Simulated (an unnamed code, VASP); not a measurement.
## NaC2: VASP beside the unnamed code

The input INCAR:

```
SYSTEM = NaC2
PREC = Accurate ; ENCUT = 600
EDIFF = 1E-6 ; ISMEAR = 0
SIGMA = 0.1 ; LREAL = .FALSE.
LASPH = .TRUE. ; NELM = 100
ALGO = Normal ; ISIF = 3
LWAVE = .FALSE. ; LCHARG = .FALSE.
GGA = PE ; IBRION = 2
NSW = 90 ; EDIFFG = -0.04
```

KPOINTS

```
Automatic mesh
0
G
  4 4 6
  0 0 0
```

POSCAR

```
NaC2
1.0
    4.9096357645      0.0000000000      0.0000000000
    0.0000000000      4.9096357645      0.0000000000
    0.0000000000      0.0000000000      3.1623013120
Na C
2 4
Direct
    0.0000000000      0.0000000000      0.0000000000
    0.5000000000      0.5000000000      0.5000000000
    0.3060000000      0.3060000000      0.0000000000
    0.1940000000      0.8060000000      0.5000000000
    0.6940000000      0.6940000000      0.0000000000
    0.8060000000      0.1940000000      0.5000000000
```

Input for the unnamed code:

```yaml
crystal:
  lattice:
    - [4.9096357645, 0.0, 0.0]
    - [0.0, 4.9096357645, 0.0]
    - [0.0, 0.0, 3.162301312]
  atoms:
    - { symbol: Na, position: [0.0, 0.0, 0.0] }
    - { symbol: Na, position: [0.5, 0.5, 0.5] }
    - { symbol: C, position: [0.306, 0.306, 0.0] }
    - { symbol: C, position: [0.194, 0.806, 0.5] }
    - { symbol: C, position: [0.694, 0.694, 0.0] }
    - { symbol: C, position: [0.806, 0.194, 0.5] }
basis:
  ecutwfc: 420
kpoints:
  mp_grid: { grid: [4, 4, 6] }
hamiltonian:
  xc: pbe
scf:
  occupations: { method: gaussian, width: 0.1 }
  lower_state_search: "off"
output:
  forces: true
  stress: true
  eigenvalues: true
relax:
  adjacent_minimum: "off"
  f_tol: 0.04
  max_steps: 70
  cell: { stress_tol: 0.4 }
```

Alike in both runs: task relaxation of cell and atoms; functional PBE; k mesh 4 × 4 × 6; occupations gaussian, width 0.1 eV; no spin polarisation.

|  | VASP | unnamed code |
| --- | --- | --- |
| version | VASP 6.6.1 | unnamed code |
| potentials or method | VASP PAW PBE potentials, release 64 (Na_pv, C), cutoff 600 eV | scalar-relativistic, plane waves, PAW |
| valence electrons in the cell | 30 | 34 |

|  | VASP | unnamed code | unnamed code less VASP |
| --- | --- | --- | --- |
| gap on the k mesh at the Fermi level, each at its own relaxed structure (eV) | none | none | - |
| relaxed volume (Å³/atom) | 16.75 | 17.69 | +0.942 |
| relaxed cell length with the largest relative difference (Å) | 4.865 | 5.244 | +0.3789 |

A gap of «none» marks a metal or a gap that the smearing closes. One of these differences is far larger than is usual between the two programs; its cause wasn't traced. VASP's potentials hold 30 valence electrons a cell and the unnamed code's 34, so a difference there can come from the potentials and not from the codes.

Noted on VASP's run: the volume moved by over 15 %.

Time and hardware:

- unnamed code: 86 s of wall time on 1 thread of an Arm Neoverse V1, started by `dft run input.yaml --threads 1 --pin off --max-ram 2560MiB --backend cpu --events-out ev --progress --plain --runs-dir out`.

Each time is that of a single run on a shared host, so it is rough. The unnamed code's time covers its whole relaxation, of 26 steps. The unnamed code was a development build. These times show the scale of the cost.
